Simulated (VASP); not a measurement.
# S (P6_3/mmc) in VASP: relaxation of cell and atoms with PBEsol

Aim: the relaxation of cell and atoms of S with PBEsol.

Everything below comes from runs of VASP 6.6.1. Logs are shortened: lines on timing, memory, paths and dates and some standing lists are left out, and cuts for length are marked.

## (1) The cell of the first run

It takes space group P6_3/mmc (No. 194, hexagonal). Conventional cell: a = 3.243 Å, b = 3.243 Å, c = 3.517 Å, α = 90.00°, β = 90.00°, γ = 120.00°. Within 3.6 Å of S (site symmetry -6m2) lie 14 S at 2.57 to 3.52 Å.

This isn't the form of S at room conditions, which is orthorhombic, of S8 rings.

## (2) Relaxation of cell and atoms, PBEsol

The input, INCAR:

```
  PREC = Accurate
  ENCUT = 600
  EDIFF = 1E-7
  ISMEAR = 0
  SIGMA = 0.1
  LREAL = False
  LASPH = True
  NELM = 100
  ALGO = Normal
  ISIF = 3
  LWAVE = False
  LCHARG = False
  GGA = PS
  IBRION = 2
  NSW = 100
  EDIFFG = -0.01
```

The input, KPOINTS:

```
Automatic mesh
0
Gamma
  21 21 16
```

The input, POSCAR:

```
S
1.0
    3.2427563341      0.0000000000      0.0000000000
   -1.6213781670      2.8083093636      0.0000000000
    0.0000000000      0.0000000000      3.5165936011
S
2
Direct
    0.3333333333      0.6666666667      0.2500000000
    0.6666666667      0.3333333333      0.7500000000
```

Potentials or basis: VASP PAW PBE potentials, release 64 (S).

The run is started by

```console
$ cat potpaw_PBE.64/S/POTCAR > POTCAR
$ mpirun -np 1 vasp_std > vasp.out
```

OUTCAR:

```text
PREC = Accurate
   ENCUT = 600
   EDIFF = 1E-7
   ISMEAR = 0
   LREAL = False
   LASPH = True
   NELM = 100
   ISIF = 3
   GGA = PS
   IBRION = 2
   NSW = 100
   EDIFFG = -0.01

 ion  position               nearest neighbor table
   1  0.333  0.667  0.250-   2 2.57   2 2.57   2 2.57   2 2.57   2 2.57   2 2.57
   2  0.667  0.333  0.750-   1 2.57   1 2.57   1 2.57   1 2.57   1 2.57   1 2.57

  LATTYP: Found a hexagonal cell.
 ALAT       =     3.2427563341
 C/A-ratio  =     1.0844458352

  Lattice vectors:

 A1 = (   3.2427563341,   0.0000000000,   0.0000000000)
 A2 = (  -1.6213781670,   2.8083093636,   0.0000000000)
 A3 = (   0.0000000000,   0.0000000000,   3.5165936011)

Analysis of symmetry for initial positions (statically):
=====================================================================
 Subroutine PRICEL returns:
 Original cell was already a primitive cell.

 Routine SETGRP: Setting up the symmetry group for a
 hexagonal supercell.

 Subroutine GETGRP returns: Found 24 space group operations
 (whereof 12 operations were pure point group operations)
 out of a pool of 24 trial point group operations.

The static configuration has the point symmetry D_3d.
 The point group associated with its full space group is D_6h.

Analysis of symmetry for dynamics (positions and initial velocities):
=====================================================================
 Subroutine PRICEL returns:
 Original cell was already a primitive cell.

 Routine SETGRP: Setting up the symmetry group for a
 hexagonal supercell.

 Subroutine GETGRP returns: Found 24 space group operations
 (whereof 12 operations were pure point group operations)
 out of a pool of 24 trial point group operations.

The dynamic configuration has the point symmetry D_3d.
 The point group associated with its full space group is D_6h.

 Subroutine INISYM returns: Found 24 space group operations
 (whereof 12 operations are pure point group operations),
 and found     1 'primitive' translations

----------------------------------------------------------------------------------------

                                     Primitive cell

  volume of cell :      32.0244

  direct lattice vectors                    reciprocal lattice vectors
     3.242756334  0.000000000  0.000000000     0.308379630  0.178043063  0.000000000
    -1.621378167  2.808309364  0.000000000     0.000000000  0.356086125  0.000000000
     0.000000000  0.000000000  3.516593601     0.000000000  0.000000000  0.284366098

  length of vectors
     3.242756334  3.242756334  3.516593601     0.356086125  0.356086125  0.284366098

  position of ions in fractional coordinates (direct lattice)
     0.333333333  0.666666667  0.250000000
     0.666666667  0.333333333  0.750000000

  ion indices of the primitive-cell ions
   primitive index   ion index
                 1           1
                 2           2

----------------------------------------------------------------------------------------

 KPOINTS: Automatic mesh

Automatic generation of k-mesh.
 Grid dimensions read from file:
 generate k-points for:   21   21   16

 Generating k-lattice:

  Cartesian coordinates                     Fractional coordinates (reciprocal lattice)
     0.014684744  0.008478241  0.000000000     0.047619048 -0.000000000  0.000000000
     0.000000000  0.016956482  0.000000000     0.000000000  0.047619048  0.000000000
     0.000000000  0.000000000  0.017772881     0.000000000  0.000000000  0.062500000

  Length of vectors
     0.016956482  0.016956482  0.017772881

  Shift w.r.t. Gamma in fractional coordinates (k-lattice)
     0.000000000  0.000000000  0.000000000

 Subroutine IBZKPT returns following result:
 ===========================================

 Found    432 irreducible k-points:

 Following reciprocal coordinates:
            Coordinates               Weight
  0.000000  0.000000  0.000000      1.000000
  0.047619  0.000000  0.000000      6.000000
  0.095238  0.000000  0.000000      6.000000
  0.142857  0.000000  0.000000      6.000000
  0.190476  0.000000  0.000000      6.000000
  0.238095  0.000000  0.000000      6.000000
[... 16 lines left out ...]
  0.142857  0.095238  0.000000     12.000000
  0.190476  0.095238  0.000000     12.000000
 [... further k-points ...]
   k-points           NKPTS =    432   k-points in BZ     NKDIM =    432   number of bands    NBANDS=     10
   number of dos      NEDOS =    301   number of ions     NIONS =      2
   total plane-waves  NPLWV =  21952
   dimension x,y,z NGX =    28 NGY =   28 NGZ =   28
   dimension x,y,z NGXF=    56 NGYF=   56 NGZF=   56
   ions per type =               2
   NGX,Y,Z   is equivalent  to a cutoff of  14.35, 14.35, 13.24 a.u.
   NGXF,Y,Z  is equivalent  to a cutoff of  28.71, 28.71, 26.47 a.u.
 SYSTEM =  unknown system
   PREC   = accura    normal or accurate (medium, high low for compatibility)
   ISTART =      0    job   : 0-new  1-cont  2-samecut
   ICHARG =      2    charge: 1-file 2-atom 10-const
   ISPIN  =      1    spin polarized calculation?
   LNONCOLLINEAR =      F non collinear calculations
   LSORBIT =      F    spin-orbit coupling
   LASPH  =      T    aspherical Exc in radial PAW
   ENCUT  =  600.0 eV  44.10 Ry    6.64 a.u.   6.48  6.48  7.02*2*pi/ulx,y,z
   NELM   =    100;   NELMIN=  2; NELMDL= -5     # of ELM steps
   EDIFF  = 0.1E-06   stopping-criterion for ELM
   LREAL  =      F    real-space projection
   EDIFFG = -.1E-01   stopping-criterion for IOM
   NSW    =    100    number of steps for IOM
   IBRION =      2    ionic relax: 0-MD 1-quasi-New 2-CG
   NFREE  =      1    steps in history (QN), initial steepest desc. (CG)
   ISIF   =      3    stress and relaxation
   ISYM   =      2    0-nonsym 1-usesym 2-fastsym
   POTIM  = 0.5000    time-step for ionic-motion
   TEBEG  =    0.0;   TEEND  =   0.0 temperature during run
   PSTRESS=    0.0 pullay stress
   NELECT =      12.0000    total number of electrons
   NUPDOWN=      -1.0000    fix difference up-down
   EMIN   =  10.00;   EMAX   =-10.00  energy-range for DOS
   EFERMI =   0.00;   METHOD = LEGACY
   ISMEAR =     0;   SIGMA  =   0.10  broadening in eV -4-tet -1-fermi 0-gaus
   EFERMI_NEDOS =   21; number of points for ismear=-14 and -15
   IALGO  =     38    algorithm
   IMIX   =      4    mixing-type and parameters
     AMIX     =   0.40;   BMIX     =  1.00
     AMIX_MAG =   1.60;   BMIX_MAG =  1.00
  volume/ion in A,a.u.               =      16.01       108.06
  Fermi-wavevector in a.u.,A,eV,Ry     =   1.180252  2.230353 18.952846  1.392995
  Thomas-Fermi vector in A             =   2.316548
   LORBIT       =      0    0 simple, 1 ext, 2 COOP (PROOUT), +10 PAW based schemes
   GGA     = PS    functional components
   LHFCALC =     F    Hartree Fock is set to
   AEXX    =    0.0000 exact exchange contribution
   IVDW    =     0    specifies the selected vdW correction
   LEPSILON=     F    determine dielectric tensor
   LRPA    =     F    only Hartree local field effects (RPA)
 conjugate gradient relaxation of ions
 non-spin polarized calculation
 Gauss-broadening in eV      SIGMA  =   0.10
  energy-cutoff  :      600.00
  volume of cell :       32.02
 maximum number of plane-waves:      1094
 NGX is ok and might be reduce to    28

--------------------------------------- Ionic step        1  -------------------------------------------

 number of electron      12.0000000 magnetization

 Free energy of the ion-electron system (eV)
  ---------------------------------------------------
  ext. energy  EPLUGINS =         0.00000000
  ---------------------------------------------------
  free energy    TOTEN  =        -7.48042586 eV

  energy without entropy =       -7.47577806  energy(sigma->0) =       -7.47810196

------------------------ aborting loop because EDIFF is reached ----------------------------------------

  FORCE on cell =-STRESS in cart. coord.  units (eV):
  Direction    XX          YY          ZZ          XY          YZ          ZX
  --------------------------------------------------------------------------------------
  -------------------------------------------------------------------------------------
  Total        0.0924571      0.0924571     -0.3108720      0.0000000      0.0000000      0.0000000
  in kB        4.6256118      4.6256118    -15.5528757      0.0000000      0.0000000      0.0000000
  external PRESSURE =      -2.1005507 kB  Pullay stress =       0.0000000 kB

 VOLUME and BASIS-vectors are now :
 -----------------------------------------------------------------------------
  energy-cutoff  :      600.00
  volume of cell :       32.02
      direct lattice vectors                 reciprocal lattice vectors
     3.242756334  0.000000000  0.000000000     0.308379630  0.178043063  0.000000000
    -1.621378167  2.808309364  0.000000000     0.000000000  0.356086125  0.000000000
     0.000000000  0.000000000  3.516593601     0.000000000  0.000000000  0.284366098
[... 73 lines left out ...]
 POSITION                                       TOTAL-FORCE (eV/Angst)
 -----------------------------------------------------------------------------------
     -0.00000      1.87820      0.86968         0.000000      0.000000      0.000000
      1.62657      0.93910      2.60904        -0.000000     -0.000000      0.000000
 -----------------------------------------------------------------------------------
    total drift:                               -0.000000      0.000000      0.000000

  FREE ENERGIE OF THE ION-ELECTRON SYSTEM (eV)
  ---------------------------------------------------
  free  energy   TOTEN  =        -7.4823957021 eV

  energy  without entropy=       -7.4776993416  energy(sigma->0) =       -7.48004752

--------------------------------------- Ionic step        4  -------------------------------------------

 number of electron      12.0000001 magnetization

 Free energy of the ion-electron system (eV)
  ---------------------------------------------------
  ext. energy  EPLUGINS =         0.00000000
  ---------------------------------------------------
  free energy    TOTEN  =        -7.48315607 eV

  energy without entropy =       -7.47834612  energy(sigma->0) =       -7.48075109

 E-fermi :   7.6497     XC(G=0): -11.1013

 val. band max:        7.6387738552   @ k =   0.1905   0.1905   0.2500
 cond. band min:       7.6503974706   @ k =   0.3810   0.1905   0.0625
 fundamental gap:      0.0116236154
 Fermi energy:         7.6497482065

 k-point     1 :       0.0000    0.0000    0.0000
  band No.  band energies     occupation
      1      -9.7316      2.00000
      2      -1.3391      2.00000
      3       1.7627      2.00000
      4       5.0166      2.00000
      5       5.0166      2.00000
      6       8.5034      0.00000
      7       8.5034      0.00000
      8      11.4880      0.00000
      9      11.6045      0.00000
     10      16.6435      0.00000

 k-point     2 :       0.0476    0.0000    0.0000
  band No.  band energies     occupation
      1      -9.6984      2.00000
      2      -1.3756      2.00000
      3       1.7942      2.00000
      4       4.8971      2.00000
      5       4.9446      2.00000
      6       8.4525      0.00000
      7       8.5833      0.00000
      8      11.4925      0.00000
      9      11.6315      0.00000
     10      16.6361      0.00000
[... 274 lines left out ...]
 k-point    24 :       0.1905    0.0952    0.0000
  band No.  band energies     occupation
      1      -8.8231      2.00000
      2      -2.5280      2.00000
      3       2.6201      2.00000
      4       3.2363      2.00000
      5       3.9628      2.00000
      6       7.8026      0.03065
      7       9.2943      0.00000
      8       9.4463      0.00000
      9      13.5008      0.00000
     10      15.3027      0.00000

 [... further k-points ...]
[... 5 lines left out ...]
  --------------------------------------------------------------------------------------
  -------------------------------------------------------------------------------------
  Total        0.0128126      0.0128126      0.0080622      0.0000000      0.0000000      0.0000000
  in kB        0.6382892      0.6382892      0.4016350      0.0000000      0.0000000      0.0000000
  external PRESSURE =       0.5594044 kB  Pullay stress =       0.0000000 kB

 VOLUME and BASIS-vectors are now :
 -----------------------------------------------------------------------------
  energy-cutoff  :      600.00
  volume of cell :       32.16
      direct lattice vectors                 reciprocal lattice vectors
     3.269758485  0.000000000 -0.000000000     0.305832986  0.176572757  0.000000000
    -1.634879243  2.831693913  0.000000000    -0.000000000  0.353145513 -0.000000000
    -0.000000000  0.000000000  3.473518347     0.000000000 -0.000000000  0.287892534

 POSITION                                       TOTAL-FORCE (eV/Angst)
 -----------------------------------------------------------------------------------
     -0.00000      1.88780      0.86838        -0.000000      0.000000      0.000000
      1.63488      0.94390      2.60514         0.000000     -0.000000     -0.000000
 -----------------------------------------------------------------------------------
    total drift:                               -0.000000      0.000000      0.000000

  FREE ENERGIE OF THE ION-ELECTRON SYSTEM (eV)
  ---------------------------------------------------
  free  energy   TOTEN  =        -7.4831560721 eV

  energy  without entropy=       -7.4783461173  energy(sigma->0) =       -7.48075109

 reached required accuracy - stopping structural energy minimisation
```

It took 2.3 min on 1 thread of Intel Xeon 6975P-C (Granite Rapids), shared host; peak memory 0.26 GiB.

Results:

* Free energy: -7.4832 eV
* Relaxed volume: 16.08 Å³/atom
* Relaxed cell: a = 3.270 Å, b = 3.270 Å, c = 3.474 Å, α = 90.00°, β = 90.00°, γ = 120.00°
* Space group after relaxing (to 0.1 Å): P6_3/mmc (No. 194)
* Energy gained by relaxing: 1.4 meV/atom
* Ionic steps: 4
* Pressure after relaxing: 0.1 GPa
* Band gap on the k mesh: zero (bands 6 and 7 overlap by 2.32 eV)

The path:
| step | energy change (eV) | largest force (eV/Å) | pressure (GPa) | volume (Å³) |
| --- | --- | --- | --- | --- |
| 1 | 0.0000 | 0.0000 | -0.21 | 32.02 |
| 2 | -0.0018 | 0.0000 | 0.39 | 31.93 |
| 3 | -0.0020 | 0.0000 | 0.66 | 31.88 |
| 4 | -0.0027 | 0.0000 | 0.06 | 32.16 |

Final structure:
```
CELL_PARAMETERS angstrom
3.26976 0.00000 0.00000
-1.63488 2.83169 0.00000
0.00000 0.00000 3.47352
ATOMIC_POSITIONS crystal
S 0.33333 0.66667 0.25000
S 0.66667 0.33333 0.75000
```

Levels at points of the mesh, in eV from the Fermi level:
| k point | band 3 | band 4 | band 5 | band 6 | band 7 | band 8 | band 9 | band 10 |
| --- | --- | --- | --- | --- | --- | --- | --- | --- |
| (0.00, 0.00, 0.00) | -5.89 | -2.63 | -2.63 | 0.85 | 0.85 | 3.84 | 3.95 | 8.99 |
| (0.00, 0.00, 0.50) | -0.73 | -0.73 | -0.73 | -0.73 | -0.39 | -0.39 | 8.10 | 8.10 |

Caveat: the PAW data sets were made with another functional, which shifts forces and pressure a little.
